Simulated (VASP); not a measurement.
# ScTa3B (Pm-3m) in VASP: single point with PBE

Aim: the single point of ScTa3B with PBE.

Program: VASP 6.6.1. These are calculated values, not measurements. Logs are shortened: lines on timing, memory, paths and dates and some standing lists are left out, and cuts for length are marked.

## 1. The cell of the first run

The structure is cubic, space group Pm-3m (No. 221). Conventional cell: a = 4.542 Å, b = 4.542 Å, c = 4.542 Å, α = 90.00°, β = 90.00°, γ = 90.00°. Within 4.2 Å of Sc (site symmetry m-3m) lie 12 Ta at 3.21 Å and 8 B at 3.93 Å. Within 3.0 Å of B (site symmetry m-3m) lie 6 Ta at 2.27 Å. Within 3.0 Å of Ta (site symmetry 4/mmm) lie 2 B at 2.27 Å.

## 2. Single point, PBE (Pt replaced by Ta, lengths x 1.092, strained)

INCAR

```
SYSTEM = ScTa3B
PREC     = Accurate       ! precision mode
ENCUT    = 500            ! plane-wave cutoff, eV
EDIFF    = 1E-6           ! SCF threshold, eV
ISMEAR   = 0              ! smearing method
SIGMA    = 0.1            ! smearing width, eV
LREAL    = .FALSE.        ! projectors in reciprocal space
LASPH    = .TRUE.         ! aspherical terms in the spheres
NELM     = 120            ! most SCF steps
ALGO     = Normal         ! electronic algorithm
ISIF     = 2              ! what is computed and relaxed
LWAVE    = .FALSE.        ! write WAVECAR
LCHARG   = .TRUE.         ! write CHGCAR
GGA      = PE             ! functional
LELF     = .TRUE.         ! ELF
LVHAR    = .TRUE.       
NBANDS   = 32             ! bands
GGA_COMPAT= .FALSE.
```

KPOINTS

```
Automatic mesh
0
G
  8 8 8
  0 0 0
```

POSCAR

```
ScTa3B
1.0
    4.5422899244      0.0000000000      0.0000000000
    0.0000000000      4.5422899244      0.0000000000
    0.0000000000      0.0000000000      4.5422899244
Sc B Ta
1 1 3
Direct
    0.0000000000      0.0000000000      0.0000000000
    0.5000000000      0.5000000000      0.5000000000
    0.0000000000      0.5000000000      0.5000000000
    0.5000000000      0.5000000000      0.0000000000
    0.5000000000      0.0000000000      0.5000000000
```

Potentials or basis: VASP PAW PBE potentials, release 64 (Sc_sv, B, Ta_pv).

Launch:

```sh
$ cat potpaw_PBE.64/Sc_sv/POTCAR potpaw_PBE.64/B/POTCAR potpaw_PBE.64/Ta_pv/POTCAR > POTCAR
$ mpirun -np 1 vasp_std > vasp.out
```

OUTCAR:

```text
SYSTEM = ScTa3B
   PREC = Accurate
   ENCUT = 500
   EDIFF = 1E-6
   ISMEAR = 0
   LREAL = .FALSE.
   LASPH = .TRUE.
   NELM = 120
   ISIF = 2
   GGA = PE

 ion  position               nearest neighbor table
   1  0.000  0.000  0.000-   3 3.21   4 3.21   5 3.21   3 3.21   5 3.21   3 3.21   4 3.21   3 3.21
                             4 3.21   5 3.21   5 3.21   4 3.21
   2  0.500  0.500  0.500-   3 2.27   4 2.27   5 2.27   4 2.27   5 2.27   3 2.27
   3  0.000  0.500  0.500-   2 2.27   2 2.27   4 3.21   5 3.21   1 3.21   4 3.21   1 3.21   5 3.21
                             1 3.21   1 3.21   4 3.21   5 3.21   4 3.21   5 3.21
   4  0.500  0.500  0.000-   2 2.27   2 2.27   3 3.21   5 3.21   1 3.21   3 3.21   5 3.21   1 3.21
                             5 3.21   5 3.21   1 3.21   3 3.21   3 3.21   1 3.21
   5  0.500  0.000  0.500-   2 2.27   2 2.27   3 3.21   4 3.21   1 3.21   4 3.21   1 3.21   3 3.21
                             4 3.21   4 3.21   1 3.21   3 3.21   1 3.21   3 3.21

  LATTYP: Found a simple cubic cell.
 ALAT       =     4.5422899244

  Lattice vectors:

 A1 = (   4.5422899244,   0.0000000000,   0.0000000000)
 A2 = (   0.0000000000,   4.5422899244,   0.0000000000)
 A3 = (   0.0000000000,   0.0000000000,   4.5422899244)

Analysis of symmetry for initial positions (statically):
=====================================================================
 Subroutine PRICEL returns:
 Original cell was already a primitive cell.

 Routine SETGRP: Setting up the symmetry group for a
 simple cubic supercell.

 Subroutine GETGRP returns: Found 48 space group operations
 (whereof 48 operations were pure point group operations)
 out of a pool of 48 trial point group operations.

The static configuration has the point symmetry O_h .

Analysis of symmetry for dynamics (positions and initial velocities):
=====================================================================
 Subroutine PRICEL returns:
 Original cell was already a primitive cell.

 Routine SETGRP: Setting up the symmetry group for a
 simple cubic supercell.

 Subroutine GETGRP returns: Found 48 space group operations
 (whereof 48 operations were pure point group operations)
 out of a pool of 48 trial point group operations.

The dynamic configuration has the point symmetry O_h .

 Subroutine INISYM returns: Found 48 space group operations
 (whereof 48 operations are pure point group operations),
 and found     1 'primitive' translations

----------------------------------------------------------------------------------------

                                     Primitive cell

  volume of cell :      93.7183

  direct lattice vectors                    reciprocal lattice vectors
     4.542289924  0.000000000  0.000000000     0.220153274  0.000000000  0.000000000
     0.000000000  4.542289924  0.000000000     0.000000000  0.220153274  0.000000000
     0.000000000  0.000000000  4.542289924     0.000000000  0.000000000  0.220153274

  length of vectors
     4.542289924  4.542289924  4.542289924     0.220153274  0.220153274  0.220153274

  position of ions in fractional coordinates (direct lattice)
     0.000000000  0.000000000  0.000000000
     0.500000000  0.500000000  0.500000000
     0.000000000  0.500000000  0.500000000
     0.500000000  0.500000000  0.000000000
     0.500000000  0.000000000  0.500000000

  ion indices of the primitive-cell ions
   primitive index   ion index
                 1           1
                 2           2
                 3           3
                 4           4
                 5           5

----------------------------------------------------------------------------------------

 KPOINTS: Automatic mesh

Automatic generation of k-mesh.
 Grid dimensions read from file:
 generate k-points for:    8    8    8

 Generating k-lattice:

  Cartesian coordinates                     Fractional coordinates (reciprocal lattice)
     0.027519159  0.000000000  0.000000000     0.125000000  0.000000000  0.000000000
     0.000000000  0.027519159  0.000000000     0.000000000  0.125000000  0.000000000
     0.000000000  0.000000000  0.027519159     0.000000000  0.000000000  0.125000000

  Length of vectors
     0.027519159  0.027519159  0.027519159

  Shift w.r.t. Gamma in fractional coordinates (k-lattice)
     0.000000000  0.000000000  0.000000000

 Subroutine IBZKPT returns following result:
 ===========================================

 Found     35 irreducible k-points:

 Following reciprocal coordinates:
            Coordinates               Weight
  0.000000  0.000000  0.000000      1.000000
  0.125000  0.000000  0.000000      6.000000
  0.250000  0.000000  0.000000      6.000000
  0.375000  0.000000  0.000000      6.000000
  0.500000  0.000000  0.000000      3.000000
  0.125000  0.125000  0.000000     12.000000
[... 16 lines left out ...]
  0.375000  0.375000  0.125000     24.000000
  0.500000  0.375000  0.125000     24.000000
 [... further k-points ...]
   k-points           NKPTS =     35   k-points in BZ     NKDIM =     35   number of bands    NBANDS=     32
   number of dos      NEDOS =    301   number of ions     NIONS =      5
   total plane-waves  NPLWV =  46656
   dimension x,y,z NGX =    36 NGY =   36 NGZ =   36
   dimension x,y,z NGXF=    72 NGYF=   72 NGZF=   72
   ions per type =               1   1   3
   NGX,Y,Z   is equivalent  to a cutoff of  13.18, 13.18, 13.18 a.u.
   NGXF,Y,Z  is equivalent  to a cutoff of  26.35, 26.35, 26.35 a.u.
 SYSTEM =  ScTa3B
   PREC   = accura    normal or accurate (medium, high low for compatibility)
   ISTART =      0    job   : 0-new  1-cont  2-samecut
   ICHARG =      2    charge: 1-file 2-atom 10-const
   ISPIN  =      1    spin polarized calculation?
   LNONCOLLINEAR =      F non collinear calculations
   LSORBIT =      F    spin-orbit coupling
   LASPH  =      T    aspherical Exc in radial PAW
   ENCUT  =  500.0 eV  36.75 Ry    6.06 a.u.   8.28  8.28  8.28*2*pi/ulx,y,z
   NELM   =    120;   NELMIN=  2; NELMDL= -5     # of ELM steps
   EDIFF  = 0.1E-05   stopping-criterion for ELM
   LREAL  =      F    real-space projection
   EDIFFG = 0.1E-04   stopping-criterion for IOM
   NSW    =      0    number of steps for IOM
   IBRION =     -1    ionic relax: 0-MD 1-quasi-New 2-CG
   NFREE  =      0    steps in history (QN), initial steepest desc. (CG)
   ISIF   =      2    stress and relaxation
   ISYM   =      2    0-nonsym 1-usesym 2-fastsym
   POTIM  = 0.5000    time-step for ionic-motion
   TEBEG  =    0.0;   TEEND  =   0.0 temperature during run
   PSTRESS=    0.0 pullay stress
   NELECT =      47.0000    total number of electrons
   NUPDOWN=      -1.0000    fix difference up-down
   EMIN   =  10.00;   EMAX   =-10.00  energy-range for DOS
   EFERMI =   0.00;   METHOD = LEGACY
   ISMEAR =     0;   SIGMA  =   0.10  broadening in eV -4-tet -1-fermi 0-gaus
   EFERMI_NEDOS =   21; number of points for ismear=-14 and -15
   IALGO  =     38    algorithm
   IMIX   =      4    mixing-type and parameters
     AMIX     =   0.40;   BMIX     =  1.00
     AMIX_MAG =   1.60;   BMIX_MAG =  1.00
  volume/ion in A,a.u.               =      18.74       126.49
  Fermi-wavevector in a.u.,A,eV,Ry     =   1.300666  2.457903 23.017427  1.691733
  Thomas-Fermi vector in A             =   2.431850
   LORBIT       =      0    0 simple, 1 ext, 2 COOP (PROOUT), +10 PAW based schemes
   GGA     = PE    functional components
   LHFCALC =     F    Hartree Fock is set to
   AEXX    =    0.0000 exact exchange contribution
   IVDW    =     0    specifies the selected vdW correction
   LEPSILON=     F    determine dielectric tensor
   LRPA    =     F    only Hartree local field effects (RPA)
 non-spin polarized calculation
 Gauss-broadening in eV      SIGMA  =   0.10
  energy-cutoff  :      500.00
  volume of cell :       93.72
 maximum number of plane-waves:      2409
 NGX is ok and might be reduce to    36

 number of electron      47.0000001 magnetization

 Free energy of the ion-electron system (eV)
  ---------------------------------------------------
  ext. energy  EPLUGINS =         0.00000000
  ---------------------------------------------------
  free energy    TOTEN  =       -48.12472791 eV

  energy without entropy =      -48.09771547  energy(sigma->0) =      -48.11122169

 E-fermi :   4.3802     XC(G=0): -11.3897

 val. band max:        4.3772106350   @ k =   0.5000   0.3750   0.2500
 cond. band min:       4.3898809237   @ k =   0.5000   0.5000   0.2500
 fundamental gap:      0.0126702887
 Fermi energy:         4.3802250157

 k-point     1 :       0.0000    0.0000    0.0000
  band No.  band energies     occupation
      1     -44.6540      2.00000
      2     -30.1172      2.00000
      3     -30.1172      2.00000
      4     -30.1172      2.00000
      5     -29.9621      2.00000
      6     -29.9621      2.00000
[... 24 lines left out ...]
     31       8.7791      0.00000
     32       9.0796      0.00000

 k-point     2 :       0.1250    0.0000    0.0000
  band No.  band energies     occupation
      1     -44.6540      2.00000
      2     -30.1102      2.00000
      3     -30.1102      2.00000
      4     -30.1065      2.00000
      5     -29.9642      2.00000
      6     -29.9642      2.00000
[... 24 lines left out ...]
     31       8.4166      0.00000
     32       8.4166      0.00000
[... 733 lines left out ...]
     31       7.4660      0.00000
     32       7.8297      0.00000

 k-point    24 :       0.5000    0.3750    0.1250
  band No.  band energies     occupation
      1     -44.6537      2.00000
      2     -30.1185      2.00000
      3     -30.0667      2.00000
      4     -30.0447      2.00000
      5     -30.0041      2.00000
      6     -29.9518      2.00000
[... 24 lines left out ...]
     31       7.3590      0.00000
     32       7.7447      0.00000

 [... further k-points ...]

------------------------ aborting loop because EDIFF is reached ----------------------------------------

  FORCE on cell =-STRESS in cart. coord.  units (eV):
  Direction    XX          YY          ZZ          XY          YZ          ZX
  --------------------------------------------------------------------------------------
  -------------------------------------------------------------------------------------
  Total       -5.4272124     -5.4272124     -5.4272124     -0.0000000     -0.0000000      0.0000000
  in kB      -92.7818125    -92.7818125    -92.7818125     -0.0000000     -0.0000000      0.0000000
  external PRESSURE =     -92.7818125 kB  Pullay stress =       0.0000000 kB

 VOLUME and BASIS-vectors are now :
 -----------------------------------------------------------------------------
  energy-cutoff  :      500.00
  volume of cell :       93.72
      direct lattice vectors                 reciprocal lattice vectors
     4.542289924  0.000000000  0.000000000     0.220153274  0.000000000  0.000000000
     0.000000000  4.542289924  0.000000000     0.000000000  0.220153274  0.000000000
     0.000000000  0.000000000  4.542289924     0.000000000  0.000000000  0.220153274

 POSITION                                       TOTAL-FORCE (eV/Angst)
 -----------------------------------------------------------------------------------
      0.00000      0.00000      0.00000         0.000000      0.000000      0.000000
      2.27114      2.27114      2.27114         0.000000      0.000000      0.000000
      0.00000      2.27114      2.27114         0.000000      0.000000      0.000000
      2.27114      2.27114      0.00000         0.000000      0.000000      0.000000
      2.27114      0.00000      2.27114         0.000000      0.000000      0.000000
 -----------------------------------------------------------------------------------
    total drift:                                0.000000      0.000000      0.000000

  FREE ENERGIE OF THE ION-ELECTRON SYSTEM (eV)
  ---------------------------------------------------
  free  energy   TOTEN  =       -48.1247279148 eV

  energy  without entropy=      -48.0977154726  energy(sigma->0) =      -48.11122169
```

Wall time 88 s (1 thread of Intel Xeon 8481C, shared host); peak memory 0.26 GiB.

What came out:

```
Free energy            : -48.1247 eV
Pressure               : -9.3 GPa
Band gap on the k mesh : zero (an odd number of electrons rules out a gap without spin polarisation)
```

Levels at points of the mesh, in eV from the Fermi level:
| k point | band 20 | band 21 | band 22 | band 23 | band 24 | band 25 | band 26 | band 27 |
| --- | --- | --- | --- | --- | --- | --- | --- | --- |
| (0.00, 0.00, 0.00) | -2.16 | -0.25 | -0.25 | -0.25 | 0.87 | 0.87 | 0.87 | 2.58 |
| (0.50, 0.00, 0.00) | -1.42 | -1.33 | -0.96 | -0.96 | -0.33 | 0.63 | 1.66 | 1.95 |
| (0.50, 0.50, 0.00) | -1.36 | -0.79 | -0.76 | -0.43 | -0.43 | 0.44 | 0.44 | 0.47 |
| (0.50, 0.50, 0.50) | -0.67 | -0.67 | 0.28 | 0.28 | 0.28 | 0.35 | 0.35 | 0.35 |

Caveat: the cell differs from its parent crystal (Pt replaced by Ta, lengths x 1.092, strained); the cell stands under tension; spin-orbit coupling is left out, which moves the levels of the heavy elements.
